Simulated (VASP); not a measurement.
Input of a VASP 6.6.1 run:

Contents of INCAR:

```
SYSTEM = BaTiO3
ALGO = Normal ; EDIFF = 1E-8
ENCUT = 600 ; GGA_COMPAT = .False.
IBRION = 6 ; ISIF = 3
ISMEAR = 0 ; KPAR = 4
LASPH = .True. ; LCHARG = .False.
LREAL = .False. ; LWAVE = .False.
NELM = 120 ; NFREE = 2
NSW = 1 ; POTIM = 0.015
PREC = Accurate ; SIGMA = 0.01
```

KPOINTS

```
k-points
0
Gamma
  8 8 8
  0 0 0
```

Contents of POSCAR:

```
BaTiO3
1.0
    3.9240863790      0.0000000000      0.0000000000
    0.0000000000      2.7941555973      2.7991755760
    0.0000000000     -2.7941555973      2.7991755760
Ba Ti O
1 1 3
Direct
    0.0000000000      0.0017090979      0.0017090979
    0.5000000000      0.5117403443      0.5117403443
    0.5000000000      0.9854802635      0.4910524390
    0.5000000000      0.4910524390      0.9854802635
    0.0000000000      0.4899178551      0.4899178551
```

Potentials or basis: VASP PAW LDA potentials, release 64 (Ba_sv, Ti_sv, O).

The run is started by

```bash
$ cat potpaw_LDA.64/Ba_sv/POTCAR potpaw_LDA.64/Ti_sv/POTCAR potpaw_LDA.64/O/POTCAR > POTCAR
$ mpirun -np 4 vasp_std > vasp.out
```

Q: Estimate the Voigt bulk modulus.

A: 167 GPa.

Q: What does it give for the highest phonon frequency at Γ, LO-TO splitting left out?

A: 519 cm⁻¹.

Phonon frequencies in cm⁻¹ (negative: imaginary):
```tsv
q point	frequencies
(0.000, 0.000, 0.000)	-1 0 0 66 187 189 190 217 251 294 299 306 488 493 519
```

Note on the elastic constants: the cell is under a pressure of 2.2 GPa, the mean of the first three numbers on OUTCAR's first "in kB" line. By convention, VASP's IBRION = 6 tables give the curvature of the energy in logarithmic strain, while the moduli and stability follow from the slopes of stress against strain. In a stressed cell the two differ by the pressure in the nine constants of the upper-left block (C11, C12, …, C33). So 2.2 GPa was added to those nine, and the others, such as C44, are unchanged. That makes C11 350 GPa in place of 348, and the Voigt bulk modulus 167 GPa in place of 165.

Caveat: the cell is under stress, which shifts elastic constants.

The LDA elastic-constant run behind this (5 atoms in its input) took 10 min of wall time on 4 MPI ranks of Intel Xeon 6975P-C (Granite Rapids). The host was shared, so the time is rough.
